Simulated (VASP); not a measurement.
# CrCuO2 (R-3m) in VASP: further runs

The runs below take CrCuO2 through single point, with PBEsol.

Program: VASP 6.6.1. These are calculated values, not measurements. Logs are shortened: lines on timing, memory, paths and dates and some standing lists are left out, and cuts for length are marked.

## Step 1: The cell of the first run

It takes space group R-3m (No. 166, trigonal). The conventional cell has a = 2.913 Å, b = 2.913 Å, c = 16.751 Å, α = 90.00°, β = 90.00°, γ = 120.00°. Within 2.6 Å of Cr (site symmetry -3m) lie 6 O at 1.95 Å. Cu (site symmetry -3m) has 2 O at 1.81 Å within 2.4 Å. Within 2.4 Å of O (site symmetry 3m) lie 1 Cu at 1.81 Å and 3 Cr at 1.95 Å.

## Step 2: Single point, PBEsol (10.26 Å³/atom)

Input file INCAR:

```
SYSTEM = CrCuO2
PREC = Accurate
ENCUT = 600
EDIFF = 1E-6
ISMEAR = -1
SIGMA = 0.08
LREAL = .False.
LASPH = .True.
NELM = 120
ALGO = Normal
ISIF = 2
LWAVE = .False.
LCHARG = .False.
GGA = PS
NBANDS = 26
GGA_COMPAT = .False.
```

Input file KPOINTS:

```
regular mesh
0
Gamma
  11 11 11
  0 0 0
```

Input file POSCAR:

```
CrCuO2
1.0
    1.4563506678      0.8408244501      5.5836408197
   -1.4563506678      0.8408244501      5.5836408197
    0.0000000000     -1.6816489002      5.5836408197
Cr Cu O
1 1 2
Direct
    0.5000000000      0.5000000000      0.5000000000
    0.0000000000      0.0000000000      0.0000000000
    0.1079200000      0.1079200000      0.1079200000
    0.8920800000      0.8920800000      0.8920800000
```

Potentials or basis: VASP PAW PBE potentials, release 64 (Cr_pv, Cu, O).

Launch:

```
> cat potpaw_PBE.64/Cr_pv/POTCAR potpaw_PBE.64/Cu/POTCAR potpaw_PBE.64/O/POTCAR > POTCAR
> mpirun -np 1 vasp_std > vasp.out
```

OUTCAR:

```text
SYSTEM = CrCuO2
   PREC = Accurate
   ENCUT = 600
   EDIFF = 1E-6
   ISMEAR = -1
   LREAL = .False.
   LASPH = .True.
   NELM = 120
   ISIF = 2
   GGA = PS

 ion  position               nearest neighbor table
   1  0.500  0.500  0.500-   3 1.95   3 1.95   4 1.95   4 1.95   3 1.95   4 1.95
   2  0.000  0.000  0.000-   3 1.81   4 1.81
   3  0.108  0.108  0.108-   2 1.81   1 1.95   1 1.95   1 1.95
   4  0.892  0.892  0.892-   2 1.81   1 1.95   1 1.95   1 1.95

  LATTYP: Found a trigonal (rhomboedric) cell.
 ALAT       =     5.8313795818
 COS(alpha) =     0.8752561078

  Lattice vectors:

 A1 = (   1.4563506678,   0.8408244501,   5.5836408197)
 A2 = (  -1.4563506678,   0.8408244501,   5.5836408197)
 A3 = (   0.0000000000,  -1.6816489002,   5.5836408197)

Analysis of symmetry for initial positions (statically):
=====================================================================
 Subroutine PRICEL returns:
 Original cell was already a primitive cell.

 Routine SETGRP: Setting up the symmetry group for a
 trigonal (rhombohedral) supercell.

 Subroutine GETGRP returns: Found 12 space group operations
 (whereof 12 operations were pure point group operations)
 out of a pool of 12 trial point group operations.

The static configuration has the point symmetry D_3d.

Analysis of symmetry for dynamics (positions and initial velocities):
=====================================================================
 Subroutine PRICEL returns:
 Original cell was already a primitive cell.

 Routine SETGRP: Setting up the symmetry group for a
 trigonal (rhombohedral) supercell.

 Subroutine GETGRP returns: Found 12 space group operations
 (whereof 12 operations were pure point group operations)
 out of a pool of 12 trial point group operations.

The dynamic configuration has the point symmetry D_3d.

 Subroutine INISYM returns: Found 12 space group operations
 (whereof 12 operations are pure point group operations),
 and found     1 'primitive' translations

----------------------------------------------------------------------------------------

                                     Primitive cell

  volume of cell :      41.0242

  direct lattice vectors                    reciprocal lattice vectors
     1.456350668  0.840824450  5.583640820     0.343323906  0.198218150  0.059698205
    -1.456350668  0.840824450  5.583640820    -0.343323906  0.198218150  0.059698205
[... 88 lines left out ...]
   NELM   =    120;   NELMIN=  2; NELMDL= -5     # of ELM steps
   EDIFF  = 0.1E-05   stopping-criterion for ELM
   LREAL  =      F    real-space projection
   EDIFFG = 0.1E-04   stopping-criterion for IOM
   NSW    =      0    number of steps for IOM
   IBRION =     -1    ionic relax: 0-MD 1-quasi-New 2-CG
   NFREE  =      0    steps in history (QN), initial steepest desc. (CG)
   ISIF   =      2    stress and relaxation
   ISYM   =      2    0-nonsym 1-usesym 2-fastsym
   POTIM  = 0.5000    time-step for ionic-motion
   TEBEG  =    0.0;   TEEND  =   0.0 temperature during run
   PSTRESS=    0.0 pullay stress
   NELECT =      35.0000    total number of electrons
   NUPDOWN=      -1.0000    fix difference up-down
   EMIN   =  10.00;   EMAX   =-10.00  energy-range for DOS
   EFERMI =   0.00;   METHOD = LEGACY
   ISMEAR =    -1;   SIGMA  =   0.08  broadening in eV -4-tet -1-fermi 0-gaus
   EFERMI_NEDOS =   21; number of points for ismear=-14 and -15
   IALGO  =     38    algorithm
   IMIX   =      4    mixing-type and parameters
     AMIX     =   0.40;   BMIX     =  1.00
     AMIX_MAG =   1.60;   BMIX_MAG =  1.00
  volume/ion in A,a.u.               =      10.26        69.21
  Fermi-wavevector in a.u.,A,eV,Ry     =   1.552688  2.934155 32.801466  2.410840
  Thomas-Fermi vector in A             =   2.657027
   LORBIT       =      0    0 simple, 1 ext, 2 COOP (PROOUT), +10 PAW based schemes
   GGA     = PS    functional components
   LHFCALC =     F    Hartree Fock is set to
   AEXX    =    0.0000 exact exchange contribution
   IVDW    =     0    specifies the selected vdW correction
   LEPSILON=     F    determine dielectric tensor
   LRPA    =     F    only Hartree local field effects (RPA)
 non-spin polarized calculation
  energy-cutoff  :      600.00
  volume of cell :       41.02
 maximum number of plane-waves:      1387
   NGX = 23   NGY = 23   NGZ = 23

 number of electron      35.0000010 magnetization

 Free energy of the ion-electron system (eV)
  ---------------------------------------------------
  ext. energy  EPLUGINS =         0.00000000
  ---------------------------------------------------
  free energy    TOTEN  =       -29.56668834 eV

  energy without entropy =      -29.46751994  energy(sigma->0) =      -29.51710414

 E-fermi :   7.1643     XC(G=0): -12.2629

 val. band max:        7.1564410622   @ k =  -0.4545   0.2727   0.1818
 cond. band min:       7.1737397851   @ k =   0.1818   0.1818   0.0000
 fundamental gap:      0.0172987230
 Fermi energy:         7.1642801245

 k-point     1 :       0.0000    0.0000    0.0000
  band No.  band energies     occupation
      1     -36.6528      2.00000
      2     -36.6528      2.00000
      3     -36.4792      2.00000
      4     -14.2012      2.00000
      5     -12.4934      2.00000
      6      -2.1676      2.00000
[... 685 lines left out ...]
     25      16.5850      0.00000
     26      17.0130      0.00000

 [... further k-points ...]

------------------------ aborting loop because EDIFF is reached ----------------------------------------

  FORCE on cell =-STRESS in cart. coord.  units (eV):
  Direction    XX          YY          ZZ          XY          YZ          ZX
  --------------------------------------------------------------------------------------
  -------------------------------------------------------------------------------------
  Total       -1.9305994     -1.9305994      4.2944256      0.0000000     -0.0000000      0.0000000
  in kB      -75.3985031    -75.3985031    167.7164449      0.0000000     -0.0000000      0.0000000
  external PRESSURE =       5.6398129 kB  Pullay stress =       0.0000000 kB

 VOLUME and BASIS-vectors are now :
 -----------------------------------------------------------------------------
  energy-cutoff  :      600.00
  volume of cell :       41.02
      direct lattice vectors                 reciprocal lattice vectors
     1.456350668  0.840824450  5.583640820     0.343323906  0.198218150  0.059698205
    -1.456350668  0.840824450  5.583640820    -0.343323906  0.198218150  0.059698205
     0.000000000 -1.681648900  5.583640820     0.000000000 -0.396436299  0.059698205

 POSITION                                       TOTAL-FORCE (eV/Angst)
 -----------------------------------------------------------------------------------
      0.00000      0.00000      8.37546         0.000000     -0.000000     -0.000000
      0.00000      0.00000      0.00000         0.000000      0.000000     -0.000000
      0.00000      0.00000      1.80776         0.000000     -0.000000     -0.519079
      0.00000      0.00000     14.94316         0.000000      0.000000      0.519079
 -----------------------------------------------------------------------------------
    total drift:                                0.000000      0.000000     -0.000000

  FREE ENERGIE OF THE ION-ELECTRON SYSTEM (eV)
  ---------------------------------------------------
  free  energy   TOTEN  =       -29.5666883413 eV

  energy  without entropy=      -29.4675199362  energy(sigma->0) =      -29.51710414
```

Wall time 16 min (1 thread of Intel Xeon 8259CL, shared host); peak memory 0.46 GiB.

Results:

```
Free energy            : -29.5667 eV
Pressure               : 0.6 GPa
Largest force          : 0.519 eV/Å
Band gap on the k mesh : zero (an odd number of electrons rules out a gap without spin polarisation)
```

Forces on the atoms (eV/Å):
```
Cr   0.000  0.000  0.000
Cu   0.000  0.000  0.000
O    0.000  0.000 -0.519
O    0.000  0.000  0.519
```

Caveat: the stress differs along the axes, from -8 to 17 GPa; the PAW data sets were made with another functional, which shifts forces and pressure a little; an odd number of electrons without spin polarisation forces a metal; a magnetic or distorted state may lie lower; the run has no spin polarisation; semilocal functionals often make such compounds metallic where correlation or magnetic order opens a gap, which also shifts bond lengths.

## Step 3: Single point, PBEsol

This run uses another cell than the first one, of 10.91 Å³/atom.

Input file INCAR:

```
SYSTEM = CrCuO2
ALGO = Normal ; EDIFF = 1E-6
ENCUT = 600 ; GGA = PS
GGA_COMPAT = .False. ; ISIF = 2
ISMEAR = -1 ; LASPH = .True.
LCHARG = .False. ; LREAL = .False.
LWAVE = .False. ; NBANDS = 26
NELM = 120 ; PREC = Accurate
SIGMA = 0.08
```

Input file KPOINTS:

```
k-points
0
Gamma
  11 11 11
  0 0 0
```

Input file POSCAR:

```
CrCuO2
1.0
    1.4867000000      0.8583466452      5.7000000000
   -1.4867000000      0.8583466452      5.7000000000
    0.0000000000     -1.7166932904      5.7000000000
Cr Cu O
1 1 2
Direct
    0.5000000000      0.5000000000      0.5000000000
    0.0000000000      0.0000000000      0.0000000000
    0.1079200000      0.1079200000      0.1079200000
    0.8920800000      0.8920800000      0.8920800000
```

Potentials or basis: VASP PAW PBE potentials, release 64 (Cr_pv, Cu, O).

Launch:

```
> cat potpaw_PBE.64/Cr_pv/POTCAR potpaw_PBE.64/Cu/POTCAR potpaw_PBE.64/O/POTCAR > POTCAR
> mpirun -np 1 vasp_std > vasp.out
```

It took 18 min on 1 thread of Intel Xeon 8259CL, shared host; peak memory 0.47 GiB.

It converged, with:

```
Free energy            : -29.4819 eV
Pressure               : -11.0 GPa
Largest force          : 0.262 eV/Å
Band gap on the k mesh : zero (an odd number of electrons rules out a gap without spin polarisation)
```

Forces in eV/Å, atoms in the order of the input:
```
Cr   0.000  0.000  0.000
Cu   0.000  0.000  0.000
O    0.000  0.000 -0.262
O    0.000  0.000  0.262
```

Stress tensor (GPa, compression positive):
```
-16.34   0.00   0.00
  0.00 -16.34   0.00
  0.00   0.00  -0.24
```

Levels at points of the mesh, in eV from the Fermi level:
```
           k point  band 15  band 16  band 17  band 18  band 19  band 20
(0.00, 0.00, 0.00)    -2.35    -2.35    -0.59    -0.59    -0.30     1.80
```

Caveat: the stress differs along the axes, from -16 to -0 GPa; an empty level that is flat over the whole mesh can mark a ghost state of the potentials, or a narrow d or f band; the PAW data sets were made with another functional, which shifts forces and pressure a little; an odd number of electrons without spin polarisation forces a metal; a magnetic or distorted state may lie lower; the run has no spin polarisation; semilocal functionals often make such compounds metallic where correlation or magnetic order opens a gap, which also shifts bond lengths. Spin polarisation is off, so any magnetic state and its effect on volume and gap are missing.
